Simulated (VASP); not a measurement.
# HfAl3N (P6/mmm) in VASP: further runs

The runs below take HfAl3N through single point, relaxation of cell and atoms, with PBE.

All numbers are computed with VASP 6.6.1; they aren't measurements. Logs are shortened: lines on timing, memory, paths and dates and some standing lists are left out, and cuts for length are marked.

### Step 1. The cell of the first run

It takes space group P6/mmm (No. 191, hexagonal). Conventional cell: a = 4.582 Å, b = 4.582 Å, c = 4.201 Å, α = 90.00°, β = 90.00°, γ = 120.00°. Within 2.8 Å of Hf (site symmetry 6/mmm) lie 2 N at 2.10 Å. Within 3.2 Å of Al (site symmetry mmm) lie 2 N at 2.29 Å and 4 Al at 2.29 Å and 4 Hf at 3.11 Å. N (site symmetry 6/mmm) has 2 Hf at 2.10 Å and 6 Al at 2.29 Å within 2.8 Å.

The cell was generated, and may not be a known phase.

### Step 2. Single point, PBE

File INCAR:

```
PREC = Accurate
ENCUT = 520
EDIFF = 1E-6
ISMEAR = 0
SIGMA = 0.1
LREAL = F
LASPH = T
NELM = 80
ALGO = Normal
ISIF = 2
LWAVE = F
LCHARG = F
GGA = PE
NBANDS = 20
```

File KPOINTS:

```
Automatic mesh
0
Gamma
  6 6 4
```

File POSCAR:

```
HfAl3N
1.0
    4.5815595000      0.0000000000      0.0000000000
   -2.2907797500      3.9677469200      0.0000000000
    0.0000000000      0.0000000000      4.2013537200
Hf Al N
1 3 1
Direct
    0.0000000000      0.0000000000      0.5000000000
    0.5000000000      0.0000000000      0.0000000000
    0.0000000000      0.5000000000      0.0000000000
    0.5000000000      0.5000000000      0.0000000000
    0.0000000000      0.0000000000      0.0000000000
```

Potentials or basis: VASP PAW PBE potentials, release 64 (Hf_pv, Al, N).

Launch:

```bash
> cat potpaw_PBE.64/Hf_pv/POTCAR potpaw_PBE.64/Al/POTCAR potpaw_PBE.64/N/POTCAR > POTCAR
> mpirun -np 1 vasp_std > vasp.out
```

OUTCAR:

```text
PREC = Accurate
   ENCUT = 520
   EDIFF = 1E-6
   ISMEAR = 0
   LREAL = F
   LASPH = T
   NELM = 80
   ISIF = 2
   GGA = PE

 ion  position               nearest neighbor table
   1  0.000  0.000  0.500-   5 2.10   5 2.10   2 3.11   2 3.11   2 3.11   2 3.11   4 3.11   3 3.11
                             3 3.11   3 3.11   4 3.11   3 3.11   4 3.11   4 3.11
   2  0.500  0.000  0.000-   5 2.29   5 2.29   3 2.29   4 2.29   4 2.29   3 2.29   1 3.11   1 3.11
                             1 3.11   1 3.11
   3  0.000  0.500  0.000-   4 2.29   4 2.29   5 2.29   5 2.29   2 2.29   2 2.29   1 3.11   1 3.11
                             1 3.11   1 3.11
   4  0.500  0.500  0.000-   3 2.29   3 2.29   5 2.29   2 2.29   2 2.29   5 2.29   1 3.11   1 3.11
                             1 3.11   1 3.11
   5  0.000  0.000  0.000-   1 2.10   1 2.10   2 2.29   2 2.29   3 2.29   3 2.29   4 2.29   4 2.29

  LATTYP: Found a hexagonal cell.
 ALAT       =     4.5815595000
 C/A-ratio  =     0.9170138945

  Lattice vectors:

 A1 = (   4.5815595000,   0.0000000000,   0.0000000000)
 A2 = (  -2.2907797500,   3.9677469200,   0.0000000000)
 A3 = (   0.0000000000,   0.0000000000,   4.2013537200)

Analysis of symmetry for initial positions (statically):
=====================================================================
 Subroutine PRICEL returns:
 Original cell was already a primitive cell.

 Routine SETGRP: Setting up the symmetry group for a
 hexagonal supercell.

 Subroutine GETGRP returns: Found 24 space group operations
 (whereof 24 operations were pure point group operations)
 out of a pool of 24 trial point group operations.

The static configuration has the point symmetry D_6h.

Analysis of symmetry for dynamics (positions and initial velocities):
=====================================================================
 Subroutine PRICEL returns:
 Original cell was already a primitive cell.

 Routine SETGRP: Setting up the symmetry group for a
 hexagonal supercell.

 Subroutine GETGRP returns: Found 24 space group operations
 (whereof 24 operations were pure point group operations)
 out of a pool of 24 trial point group operations.

The dynamic configuration has the point symmetry D_6h.

 Subroutine INISYM returns: Found 24 space group operations
 (whereof 24 operations are pure point group operations),
 and found     1 'primitive' translations

----------------------------------------------------------------------------------------

                                     Primitive cell

  volume of cell :      76.3742

  direct lattice vectors                    reciprocal lattice vectors
     4.581559500  0.000000000  0.000000000     0.218266291  0.126016102  0.000000000
    -2.290779750  3.967746920  0.000000000     0.000000000  0.252032204  0.000000000
     0.000000000  0.000000000  4.201353720     0.000000000  0.000000000  0.238018521

  length of vectors
     4.581559500  4.581559504  4.201353720     0.252032204  0.252032204  0.238018521

  position of ions in fractional coordinates (direct lattice)
     0.000000000  0.000000000  0.500000000
     0.500000000  0.000000000  0.000000000
     0.000000000  0.500000000  0.000000000
     0.500000000  0.500000000  0.000000000
     0.000000000  0.000000000  0.000000000

  ion indices of the primitive-cell ions
   primitive index   ion index
                 1           1
                 2           2
                 3           3
                 4           4
                 5           5

----------------------------------------------------------------------------------------

 KPOINTS: Automatic mesh

Automatic generation of k-mesh.
 Grid dimensions read from file:
 generate k-points for:    6    6    4

 Generating k-lattice:

  Cartesian coordinates                     Fractional coordinates (reciprocal lattice)
     0.036377715  0.021002684  0.000000000     0.166666667  0.000000000  0.000000000
     0.000000000  0.042005367  0.000000000     0.000000000  0.166666667  0.000000000
     0.000000000  0.000000000  0.059504630     0.000000000  0.000000000  0.250000000

  Length of vectors
     0.042005367  0.042005367  0.059504630

  Shift w.r.t. Gamma in fractional coordinates (k-lattice)
     0.000000000  0.000000000  0.000000000

 Subroutine IBZKPT returns following result:
 ===========================================

 Found     21 irreducible k-points:

 Following reciprocal coordinates:
            Coordinates               Weight
  0.000000  0.000000  0.000000      1.000000
  0.166667 -0.000000  0.000000      6.000000
  0.333333  0.000000  0.000000      6.000000
  0.500000  0.000000  0.000000      3.000000
  0.166667  0.166667  0.000000      6.000000
  0.333333  0.166667  0.000000     12.000000
[... 13 lines left out ...]
  0.333333  0.166667  0.500000     12.000000
  0.333333  0.333333  0.500000      2.000000
   k-points           NKPTS =     21   k-points in BZ     NKDIM =     21   number of bands    NBANDS=     20
   number of dos      NEDOS =    301   number of ions     NIONS =      5
   total plane-waves  NPLWV =  41472
   dimension x,y,z NGX =    36 NGY =   36 NGZ =   32
   dimension x,y,z NGXF=    72 NGYF=   72 NGZF=   64
   ions per type =               1   3   1
   NGX,Y,Z   is equivalent  to a cutoff of  13.06, 13.06, 12.66 a.u.
   NGXF,Y,Z  is equivalent  to a cutoff of  26.13, 26.13, 25.32 a.u.
 SYSTEM =  unknown system
   PREC   = accura    normal or accurate (medium, high low for compatibility)
   ISTART =      0    job   : 0-new  1-cont  2-samecut
   ICHARG =      2    charge: 1-file 2-atom 10-const
   ISPIN  =      1    spin polarized calculation?
   LNONCOLLINEAR =      F non collinear calculations
   LSORBIT =      F    spin-orbit coupling
   LASPH  =      T    aspherical Exc in radial PAW
   ENCUT  =  520.0 eV  38.22 Ry    6.18 a.u.   8.52  8.52  7.81*2*pi/ulx,y,z
   NELM   =     80;   NELMIN=  2; NELMDL= -5     # of ELM steps
   EDIFF  = 0.1E-05   stopping-criterion for ELM
   LREAL  =      F    real-space projection
   EDIFFG = 0.1E-04   stopping-criterion for IOM
   NSW    =      0    number of steps for IOM
   IBRION =     -1    ionic relax: 0-MD 1-quasi-New 2-CG
   NFREE  =      0    steps in history (QN), initial steepest desc. (CG)
   ISIF   =      2    stress and relaxation
   ISYM   =      2    0-nonsym 1-usesym 2-fastsym
   POTIM  = 0.5000    time-step for ionic-motion
   TEBEG  =    0.0;   TEEND  =   0.0 temperature during run
   PSTRESS=    0.0 pullay stress
   NELECT =      24.0000    total number of electrons
   NUPDOWN=      -1.0000    fix difference up-down
   EMIN   =  10.00;   EMAX   =-10.00  energy-range for DOS
   EFERMI =   0.00;   METHOD = LEGACY
   ISMEAR =     0;   SIGMA  =   0.10  broadening in eV -4-tet -1-fermi 0-gaus
   EFERMI_NEDOS =   21; number of points for ismear=-14 and -15
   IALGO  =     38    algorithm
   IMIX   =      4    mixing-type and parameters
     AMIX     =   0.40;   BMIX     =  1.00
     AMIX_MAG =   1.60;   BMIX_MAG =  1.00
  volume/ion in A,a.u.               =      15.27       103.08
  Fermi-wavevector in a.u.,A,eV,Ry     =   1.113003  2.103271 16.854571  1.238776
  Thomas-Fermi vector in A             =   2.249583
   LORBIT       =      0    0 simple, 1 ext, 2 COOP (PROOUT), +10 PAW based schemes
   GGA     = PE    functional components
   LHFCALC =     F    Hartree Fock is set to
   AEXX    =    0.0000 exact exchange contribution
   IVDW    =     0    specifies the selected vdW correction
   LEPSILON=     F    determine dielectric tensor
   LRPA    =     F    only Hartree local field effects (RPA)
 non-spin polarized calculation
 Gauss-broadening in eV      SIGMA  =   0.10
  energy-cutoff  :      520.00
  volume of cell :       76.37
 maximum number of plane-waves:      2085
 NGX is ok and might be reduce to    36

 number of electron      23.9999997 magnetization

 Free energy of the ion-electron system (eV)
  ---------------------------------------------------
  ext. energy  EPLUGINS =         0.00000000
  ---------------------------------------------------
  free energy    TOTEN  =       -26.40839159 eV

  energy without entropy =      -26.39773174  energy(sigma->0) =      -26.40306166

 E-fermi :   7.3277     XC(G=0): -10.6261

 val. band max:        7.2827979417   @ k =   0.3333   0.1667   0.5000
 cond. band min:       7.3433621130   @ k =   0.1667   0.1667   0.0000
 fundamental gap:      0.0605641713
 Fermi energy:         7.3276554251

 k-point     1 :       0.0000    0.0000    0.0000
  band No.  band energies     occupation
      1     -23.8471      2.00000
      2     -23.7953      2.00000
      3     -23.7953      2.00000
      4      -9.7807      2.00000
      5      -1.2931      2.00000
      6       0.6410      2.00000
[... 12 lines left out ...]
     19      12.2078      0.00000
     20      12.8954      0.00000

 k-point     2 :       0.1667   -0.0000    0.0000
  band No.  band energies     occupation
      1     -23.8468      2.00000
      2     -23.7980      2.00000
      3     -23.7961      2.00000
      4      -9.7207      2.00000
      5      -1.6893      2.00000
      6       0.5014      2.00000
[... 12 lines left out ...]
     19      11.4879      0.00000
     20      12.0935      0.00000

 k-point     3 :       0.3333    0.0000    0.0000
  band No.  band energies     occupation
      1     -23.8462      2.00000
      2     -23.8035      2.00000
      3     -23.7975      2.00000
      4      -9.5951      2.00000
      5      -2.2345      2.00000
      6       0.2619      2.00000
[... 12 lines left out ...]
     19      12.2112      0.00000
     20      12.4533      0.00000

 k-point     4 :       0.5000    0.0000    0.0000
  band No.  band energies     occupation
      1     -23.8459      2.00000
      2     -23.8062      2.00000
      3     -23.7982      2.00000
      4      -9.5291      2.00000
      5      -2.4568      2.00000
      6       0.1567      2.00000
[... 360 lines left out ...]
 k-point    20 :       0.3333    0.1667    0.5000
  band No.  band energies     occupation
      1     -23.9410      2.00000
      2     -23.7989      2.00000
      3     -23.7941      2.00000
      4      -8.3740      2.00000
      5      -2.3462      2.00000
      6      -1.0467      2.00000
[... 12 lines left out ...]
     19      12.3542      0.00000
     20      13.0129      0.00000

 k-point    21 :       0.3333    0.3333    0.5000
  band No.  band energies     occupation
      1     -23.9406      2.00000
      2     -23.7972      2.00000
      3     -23.7972      2.00000
      4      -8.3377      2.00000
      5      -1.9358      2.00000
      6      -1.9358      2.00000
[... 12 lines left out ...]
     19      11.9950      0.00000
     20      14.6369      0.00000

------------------------ aborting loop because EDIFF is reached ----------------------------------------

  FORCE on cell =-STRESS in cart. coord.  units (eV):
  Direction    XX          YY          ZZ          XY          YZ          ZX
  --------------------------------------------------------------------------------------
  -------------------------------------------------------------------------------------
  Total       15.0533836     15.0533836      2.5456909     -0.0000000     -0.0000000      0.0000000
  in kB      315.7898517    315.7898523     53.4034987     -0.0000000     -0.0000000      0.0000000
  external PRESSURE =     228.3277342 kB  Pullay stress =       0.0000000 kB

 VOLUME and BASIS-vectors are now :
 -----------------------------------------------------------------------------
  energy-cutoff  :      520.00
  volume of cell :       76.37
      direct lattice vectors                 reciprocal lattice vectors
     4.581559500  0.000000000  0.000000000     0.218266291  0.126016102  0.000000000
    -2.290779750  3.967746920  0.000000000     0.000000000  0.252032204  0.000000000
     0.000000000  0.000000000  4.201353720     0.000000000  0.000000000  0.238018521

 POSITION                                       TOTAL-FORCE (eV/Angst)
 -----------------------------------------------------------------------------------
      0.00000      0.00000      2.10068         0.000000      0.000000      0.000000
      2.29078      0.00000      0.00000         0.000000      0.000000      0.000000
     -1.14539      1.98387      0.00000        -0.000000      0.000000      0.000000
      1.14539      1.98387      0.00000        -0.000000      0.000000      0.000000
      0.00000      0.00000      0.00000        -0.000000      0.000000      0.000000
 -----------------------------------------------------------------------------------
    total drift:                               -0.000000     -0.000000     -0.000000

  FREE ENERGIE OF THE ION-ELECTRON SYSTEM (eV)
  ---------------------------------------------------
  free  energy   TOTEN  =       -26.4083915889 eV

  energy  without entropy=      -26.3977317404  energy(sigma->0) =      -26.40306166
```

Run time: 25 s. Hardware: 1 thread of AMD EPYC 7R32 (Zen 2), shared host; peak memory 0.18 GiB.

What came out:

| Property | Result |
| --- | --- |
| Free energy | -26.4084 eV |
| Pressure | 22.8 GPa |
| Band gap on the k mesh | zero (bands 12 and 13 overlap by 1.44 eV) |

Caveat: the k points lie up to 0.37 Å⁻¹ apart, too coarse for converged energies and pressures of a metal; spin-orbit coupling is left out, which moves the levels of the heavy elements.

### Step 3. Single point, PBE

This run uses another cell than the first one, of 18.86 Å³/atom.

File INCAR:

```
PREC = Accurate
ENCUT = 520
EDIFF = 1E-6
ISMEAR = 0
SIGMA = 0.1
LREAL = F
LASPH = T
NELM = 100
ALGO = Normal
ISIF = 2
LWAVE = F
LCHARG = T
GGA = PE
LELF = T
LVHAR = T
NBANDS = 20
```

File KPOINTS:

```
regular mesh
0
Gamma
  6 6 4
```

Changes to POSCAR since step 2:

```diff
@@ -2,5 +2,5 @@
 1.0
-    4.5815595000      0.0000000000      0.0000000000
-   -2.2907797500      3.9677469200      0.0000000000
-    0.0000000000      0.0000000000      4.2013537200
+    5.1197820314      0.0000000000      0.0000000000
+   -2.5598910157      4.4338613011      0.0000000000
+    0.0000000000      0.0000000000      4.1550299788
 Hf Al N
```

Potentials or basis: VASP PAW PBE potentials, release 64 (Hf_pv, Al, N).

Launch:

```bash
> cat potpaw_PBE.64/Hf_pv/POTCAR potpaw_PBE.64/Al/POTCAR potpaw_PBE.64/N/POTCAR > POTCAR
> mpirun -np 1 vasp_std > vasp.out
```

It took 34 s on 1 thread of AMD EPYC 7R32 (Zen 2), shared host; peak memory 0.2 GiB.

The run converged. Its results:

```
Free energy            : -27.9174 eV
Pressure               : -0.3 GPa
Band gap on the k mesh : zero (bands 12 and 13 overlap by 1.57 eV)
```

Stress tensor (GPa, compression positive):
```
-0.04  0.00  0.00
 0.00 -0.04  0.00
 0.00  0.00 -0.77
```

Levels at points of the mesh, in eV from the Fermi level:
```tsv
k point	band 8	band 9	band 10	band 11	band 12	band 13	band 14	band 15	band 16	band 17
(0.00, 0.00, 0.00)	-3.21	-2.72	-2.46	-2.46	0.28	0.69	0.69	0.76	3.27	3.27
(0.50, 0.00, 0.00)	-2.43	-2.22	-1.86	-0.89	0.25	0.39	0.39	1.33	2.39	2.68
(0.00, 0.00, 0.50)	-5.87	-3.88	-2.81	-0.81	-0.81	-0.24	-0.24	3.26	3.49	3.49
(0.50, 0.00, 0.50)	-5.23	-2.57	-2.42	-2.41	-0.07	0.37	1.04	1.27	1.42	2.85
```

Caveat: the k points lie up to 0.38 Å⁻¹ apart, too coarse for converged energies and pressures of a metal; spin-orbit coupling is left out, which moves the levels of the heavy elements.

[end of part 1 of 2]

The gap in the log of VASP goes by the Fermi energy; the results here count the filled bands.